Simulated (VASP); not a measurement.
# BeSe (F-43m) in VASP: further runs

BeSe is run at these levels: r2SCAN; tasks: elastic constants.

All numbers are computed with VASP 6.6.1; they aren't measurements. Logs are shortened: lines on timing, memory, paths and dates and some standing lists are left out, and cuts for length are marked.

## Step 1: The cell of the first run

It takes space group F-43m (No. 216, cubic). Conventional cell: a = 4.922 Å, b = 4.922 Å, c = 4.922 Å, α = 90.00°, β = 90.00°, γ = 90.00°. Be (site symmetry -43m) has 4 Se at 2.13 Å within 2.8 Å. Se (site symmetry -43m) has 4 Be at 2.13 Å within 2.8 Å.

## Step 2: Elastic constants, r2SCAN

Contents of INCAR:

```
SYSTEM = BeSe
PREC     = Accurate       ! precision mode
ENCUT    = 660            ! plane-wave cutoff, eV
EDIFF    = 1E-8           ! SCF threshold, eV
ISMEAR   = 0              ! smearing method
SIGMA    = 0.01           ! smearing width, eV
LREAL    = .False.        ! projectors in reciprocal space
LASPH    = .True.         ! aspherical terms in the spheres
NELM     = 120            ! most SCF steps
ALGO     = Normal         ! electronic algorithm
ISIF     = 3              ! what is computed and relaxed
LWAVE    = .False.        ! write WAVECAR
LCHARG   = .True.         ! write CHGCAR
METAGGA  = R2SCAN         ! meta-GGA
LMIXTAU  = .True.       
NBANDS   = 11             ! bands
IBRION   = 6              ! ionic algorithm
NFREE    = 2            
POTIM    = 0.015          ! step
NSW      = 1              ! ionic steps
GGA_COMPAT= .False.
```

Contents of KPOINTS:

```
regular mesh
0
Gamma
  8 8 8
  0 0 0
```

Contents of POSCAR:

```
BeSe
1.0
    0.0000000000      2.4608651020      2.4608651020
    2.4608651020      0.0000000000      2.4608651020
    2.4608651020      2.4608651020      0.0000000000
Be Se
1 1
Direct
    0.0000000000      0.0000000000      0.0000000000
    0.7500000000      0.7500000000      0.7500000000
```

Potentials or basis: VASP PAW PBE potentials, release 64 (Be, Se).

Command:

```sh
cat potpaw_PBE.64/Be/POTCAR potpaw_PBE.64/Se/POTCAR > POTCAR
mpirun -np 1 vasp_std > vasp.out
```

OUTCAR:

```text
SYSTEM = BeSe
   PREC = Accurate
   ENCUT = 660
   EDIFF = 1E-8
   ISMEAR = 0
   LREAL = .False.
   LASPH = .True.
   NELM = 120
   ISIF = 3
   METAGGA = R2SCAN
   IBRION = 6
   NFREE = 2
   POTIM = 0.015
   NSW = 1

 ion  position               nearest neighbor table
   1  0.000  0.000  0.000-   2 2.13   2 2.13   2 2.13   2 2.13
   2  0.750  0.750  0.750-   1 2.13   1 2.13   1 2.13   1 2.13

  LATTYP: Found a face centered cubic cell.
 ALAT       =     4.9217302040

  Lattice vectors:

 A1 = (   0.0000000000,   2.4608651020,   2.4608651020)
 A2 = (   2.4608651020,   0.0000000000,   2.4608651020)
 A3 = (   2.4608651020,   2.4608651020,   0.0000000000)

Analysis of symmetry for initial positions (statically):
=====================================================================
 Subroutine PRICEL returns:
 Original cell was already a primitive cell.

 Routine SETGRP: Setting up the symmetry group for a
 face centered cubic supercell.

 Subroutine GETGRP returns: Found 24 space group operations
 (whereof 24 operations were pure point group operations)
 out of a pool of 48 trial point group operations.

The static configuration has the point symmetry T_d .

Analysis of symmetry for dynamics (positions and initial velocities):
=====================================================================
 Subroutine PRICEL returns:
 Original cell was already a primitive cell.

 Routine SETGRP: Setting up the symmetry group for a
 face centered cubic supercell.

 Subroutine GETGRP returns: Found 24 space group operations
 (whereof 24 operations were pure point group operations)
 out of a pool of 48 trial point group operations.

The dynamic configuration has the point symmetry T_d .

 Subroutine INISYM returns: Found 24 space group operations
 (whereof 24 operations are pure point group operations),
 and found     1 'primitive' translations

----------------------------------------------------------------------------------------

                                     Primitive cell

  volume of cell :      29.8053

  direct lattice vectors                    reciprocal lattice vectors
     0.000000000  2.460865102  2.460865102    -0.203180581  0.203180581  0.203180581
     2.460865102  0.000000000  2.460865102     0.203180581 -0.203180581  0.203180581
     2.460865102  2.460865102  0.000000000     0.203180581  0.203180581 -0.203180581

  length of vectors
     3.480188802  3.480188802  3.480188802     0.351919089  0.351919089  0.351919089

  position of ions in fractional coordinates (direct lattice)
     0.000000000  0.000000000  0.000000000
     0.750000000  0.750000000  0.750000000

  ion indices of the primitive-cell ions
   primitive index   ion index
                 1           1
                 2           2

----------------------------------------------------------------------------------------

 KPOINTS: regular mesh

Automatic generation of k-mesh.
 Grid dimensions read from file:
 generate k-points for:    8    8    8

 Generating k-lattice:

  Cartesian coordinates                     Fractional coordinates (reciprocal lattice)
    -0.025397573  0.025397573  0.025397573     0.125000000  0.000000000  0.000000000
[... 112 lines left out ...]

  FORCE on cell =-STRESS in cart. coord.  units (eV):
  Direction    XX          YY          ZZ          XY          YZ          ZX
  --------------------------------------------------------------------------------------
  -------------------------------------------------------------------------------------
  Total        2.8672463      2.8672463      2.8672463      0.0000000      0.0000000      0.0000000
  in kB      154.1282219    154.1282219    154.1282219      0.0000000      0.0000000      0.0000000
  external PRESSURE =     154.1282219 kB  Pullay stress =       0.0000000 kB
[... 89 lines left out ...]
  FREE ENERGIE OF THE ION-ELECTRON SYSTEM (eV)
  ---------------------------------------------------
  free  energy   TOTEN  =       -20.2813362970 eV

  energy  without entropy=      -20.2813362970  energy(sigma->0) =      -20.28133630

[... ionic steps 4 to 14 ...]

--------------------------------------- Ionic step       15  -------------------------------------------

 number of electron       8.0000000 magnetization

------------------------ aborting loop because EDIFF is reached ----------------------------------------
[... 67 lines left out ...]
--------------------------------------- Ionic step       17  -------------------------------------------

 number of electron       8.0000000 magnetization

 Free energy of the ion-electron system (eV)
  ---------------------------------------------------
  ext. energy  EPLUGINS =         0.00000000
  ---------------------------------------------------
  free energy    TOTEN  =       -20.32721151 eV

  energy without entropy =      -20.32721151  energy(sigma->0) =      -20.32721151

 E-fermi :   4.6625     XC(G=0): -10.4319

 val. band max:        4.5350922707   @ k =   0.0000   0.0000   0.0000
 cond. band min:       7.2491580253   @ k =   0.5000   0.5000   0.0000
 fundamental gap:      2.7140657546
 Fermi energy:         4.6625049783

 k-point     1 :       0.0000    0.0000    0.0000
  band No.  band energies     occupation
      1     -10.8377      2.00000
      2       4.4183      2.00000
      3       4.4782      2.00000
      4       4.5351      2.00000
      5       9.9608      0.00000
      6       9.9868      0.00000
      7      10.0168      0.00000
      8      10.7127      0.00000
      9      17.9965      0.00000
     10      17.9971      0.00000
     11      18.2534      0.00000
[... 309 lines left out ...]
 k-point    24 :      -0.3750    0.2500    0.1250
  band No.  band energies     occupation
      1      -8.7306      2.00000
      2      -1.7419      2.00000
      3       1.0682      2.00000
      4       2.1451      2.00000
      5      10.4504      0.00000
      6      11.1205      0.00000
      7      14.1772      0.00000
      8      15.6357      0.00000
      9      16.0962      0.00000
     10      20.6826      0.00000
     11      21.0610      0.00000

 [... further k-points ...]

------------------------ aborting loop because EDIFF is reached ----------------------------------------

  FORCE on cell =-STRESS in cart. coord.  units (eV):
  Direction    XX          YY          ZZ          XY          YZ          ZX
  --------------------------------------------------------------------------------------
  -------------------------------------------------------------------------------------
  Total        2.8679952      2.8708315      2.8708315      0.0000000     -0.1260286      0.0000000
  in kB      154.1684797    154.3209442    154.3209442      0.0000000     -6.7746416      0.0000000
  external PRESSURE =     154.2701227 kB  Pullay stress =       0.0000000 kB
[... 17 lines left out ...]
  FREE ENERGIE OF THE ION-ELECTRON SYSTEM (eV)
  ---------------------------------------------------
  free  energy   TOTEN  =       -20.3272115102 eV

  energy  without entropy=      -20.3272115102  energy(sigma->0) =      -20.32721151

 INTERNAL STRAIN TENSORS FROM STRAINED CELLS
 ============================================

 INTERNAL STRAIN TENSOR FOR ION    1 for displacements in x,y,z  (eV/Angst):
          X           Y           Z          XY          YZ          ZX
  --------------------------------------------------------------------------------
  x    -0.00000    -0.00000    -0.00000     0.00000    -8.40069     0.00000
  y    -0.00000    -0.00000    -0.00000     0.00000    -0.00000    -8.40100
  z    -0.00000    -0.00000    -0.00000    -8.40126    -0.00000     0.00000

 INTERNAL STRAIN TENSORS FROM DISPLACED ATOMS
 ============================================

 INTERNAL STRAIN TENSOR FOR ION    1 for displacements in x,y,z  (eV/Angst):
          X           Y           Z          XY          YZ          ZX
  --------------------------------------------------------------------------------
  x     0.00000     0.00000     0.00000     0.00000    -8.40078     0.00000
  y     0.00000     0.00000     0.00000     0.00000     0.00000    -8.40078
  z     0.00000     0.00000     0.00000    -8.40078     0.00000     0.00000

 INTERNAL STRAIN TENSOR FOR ION    2 for displacements in x,y,z  (eV/Angst):
          X           Y           Z          XY          YZ          ZX
  --------------------------------------------------------------------------------
  x    -0.00000     0.00000     0.00000     0.00000     8.40283     0.00000
  y     0.00000    -0.00000     0.00000     0.00000     0.00000     8.40283
  z     0.00000     0.00000    -0.00000     8.40283     0.00000     0.00000

 Eigenvectors and eigenvalues of the dynamical matrix
 ----------------------------------------------------

   1 f  =   17.984681 THz   113.001083 2PiTHz  599.904384 cm-1    74.378631 meV
             X         Y         Z           dx          dy          dz
      0.000000  0.000000  0.000000     0.000000    0.946173    0.047875
      3.691298  3.691298  3.691298     0.000000   -0.319692   -0.016176
[... 21 lines left out ...]
   6 f/i=    0.000381 THz     0.002392 2PiTHz    0.012698 cm-1     0.001574 meV
             X         Y         Z           dx          dy          dz
      0.000000  0.000000  0.000000    -0.021636    0.105579    0.301413
      3.691298  3.691298  3.691298    -0.064036    0.312477    0.892072

--------------------------------------------------------------------------------------------------------

 ELASTIC MODULI CONTR FROM IONIC RELAXATION (kBar)
 Direction    XX          YY          ZZ          XY          YZ          ZX
 --------------------------------------------------------------------------------
 XX          -0.0000      0.0000      0.0000     -0.0000      0.0000     -0.0000
 YY           0.0000     -0.0000      0.0000     -0.0000     -0.0000      0.0000
 ZZ           0.0000      0.0000     -0.0000      0.0000     -0.0000     -0.0000
 XY          -0.0000     -0.0000      0.0000   -354.4110      0.0000      0.0000
 YZ           0.0000     -0.0000     -0.0000      0.0000   -354.4110     -0.0000
 ZX          -0.0000      0.0000     -0.0000      0.0000     -0.0000   -354.4110
 --------------------------------------------------------------------------------

 TOTAL ELASTIC MODULI (kBar)
 Direction    XX          YY          ZZ          XY          YZ          ZX
 --------------------------------------------------------------------------------
 XX        1785.2107    889.1884    889.1884     -0.0000      0.0000     -0.0000
 YY         889.1884   1785.2107    889.1884      0.0000     -0.0000     -0.0000
 ZZ         889.1884    889.1884   1785.2107      0.0000      0.0000      0.0000
 XY          -0.0000      0.0000      0.0000    883.4086      0.0000      0.0000
 YZ           0.0000     -0.0000      0.0000      0.0000    883.4086     -0.0000
 ZX          -0.0000     -0.0000      0.0000      0.0000     -0.0000    883.4086
 --------------------------------------------------------------------------------
```

Run time: 33 min. Hardware: 1 thread of Intel Xeon Platinum 8488C (Sapphire Rapids), shared host; peak memory 0.28 GiB.

Results:

```yaml
Elastic_constants_C11_C12_C44: 194, 104, 88 GPa
Voigt_bulk_modulus: 134 GPa
Highest_phonon_frequency_at_Γ_LO-TO_splitting_left_out: 600 cm⁻¹
```

Phonon frequencies in cm⁻¹ (negative: imaginary):
| q point | frequencies |
| --- | --- |
| (0.000, 0.000, 0.000) | 0 0 0 600 600 600 |

Elastic tensor in Voigt notation (GPa, in the Cartesian axes of the cell as first typed):
```
194 104 104   0   0   0
104 194 104   0   0   0
104 104 194   0   0   0
  0   0   0  88   0   0
  0   0   0   0  88   0
  0   0   0   0   0  88
```

Clamped-ion elastic tensor (GPa):
```
194 104 104   0   0   0
104 194 104   0   0   0
104 104 194   0   0   0
  0   0   0 124   0   0
  0   0   0   0 124   0
  0   0   0   0   0 124
```

Note on the elastic constants: the cell is under a pressure of 15.4 GPa, the mean of the first three numbers on the first "in kB" line of OUTCAR. With IBRION = 6, VASP's tables follow a convention in which the nine constants of the upper-left block (C11, C12, …, C33) lack the cell's pressure, while stability, moduli and sound speeds follow from the slopes of stress against strain, which include it. So 15.4 GPa was added to those nine, and the others, such as C44, are unchanged. That makes C11 194 GPa in place of 179, and the Voigt bulk modulus 134 GPa in place of 119. The table in the OUTCAR excerpt is as VASP printed it.

Caveat: the cell is under stress, which shifts elastic constants; the PAW data sets were made with another functional, which shifts forces and pressure a little.

## Step 3: Elastic constants, r2SCAN

This run uses another cell than the first one, of 17.19 Å³/atom.

Contents of INCAR:

```
SYSTEM = BeSe
ALGO = Normal
EDIFF = 1E-8
ENCUT = 660
GGA_COMPAT = .False.
IBRION = 6
ISIF = 3
ISMEAR = 0
LASPH = .True.
LCHARG = .True.
LMIXTAU = .True.
LREAL = .False.
LWAVE = .False.
METAGGA = R2SCAN
NBANDS = 11
NELM = 120
NFREE = 2
NSW = 1
POTIM = 0.015
PREC = Accurate
SIGMA = 0.01
```

Contents of KPOINTS:

```
k-points
0
Gamma
  8 8 8
  0 0 0
```

Contents of POSCAR:

```
BeSe
1.0
    0.0000000000      2.5809917128      2.5809917128
    2.5809917128      0.0000000000      2.5809917128
    2.5809917128      2.5809917128      0.0000000000
Be Se
1 1
Direct
    0.0000000000      0.0000000000      0.0000000000
    0.7500000000      0.7500000000      0.7500000000
```

Potentials or basis: VASP PAW PBE potentials, release 64 (Be, Se).

Command:

```sh
cat potpaw_PBE.64/Be/POTCAR potpaw_PBE.64/Se/POTCAR > POTCAR
mpirun -np 1 vasp_std > vasp.out
```

Run time: 19 min. Hardware: 1 thread of Intel Xeon 6975P-C (Granite Rapids), shared host; peak memory 0.31 GiB.

The run converged. Its results:

```yaml
Elastic_constants_C11_C12_C44: 136, 54, 71 GPa
Voigt_bulk_modulus: 81 GPa
Highest_phonon_frequency_at_Γ_LO-TO_splitting_left_out: 496 cm⁻¹
```

Phonon frequencies in cm⁻¹ (negative: imaginary):
```csv
q point,frequencies
"(0.000, 0.000, 0.000)",0 0 0 496 496 496
```

Elastic tensor in Voigt notation (GPa, in the Cartesian axes of the cell as first typed):
```
136  54  54   0   0   0
 54 136  54   0   0   0
 54  54 136   0   0   0
  0   0   0  71   0   0
  0   0   0   0  71   0
  0   0   0   0   0  71
```

Clamped-ion elastic tensor (GPa):
```
136  54  54   0   0   0
 54 136  54   0   0   0
 54  54 136   0   0   0
  0   0   0  80   0   0
  0   0   0   0  80   0
  0   0   0   0   0  80
```

Note on the elastic constants: here the cell is under a pressure of 0.25 GPa, so 0.25 GPa was added to the nine constants of the upper-left block (C11, C12, …, C33). That makes C11 136 GPa in place of 135.

Caveat: the PAW data sets were made with another functional, which shifts forces and pressure a little.
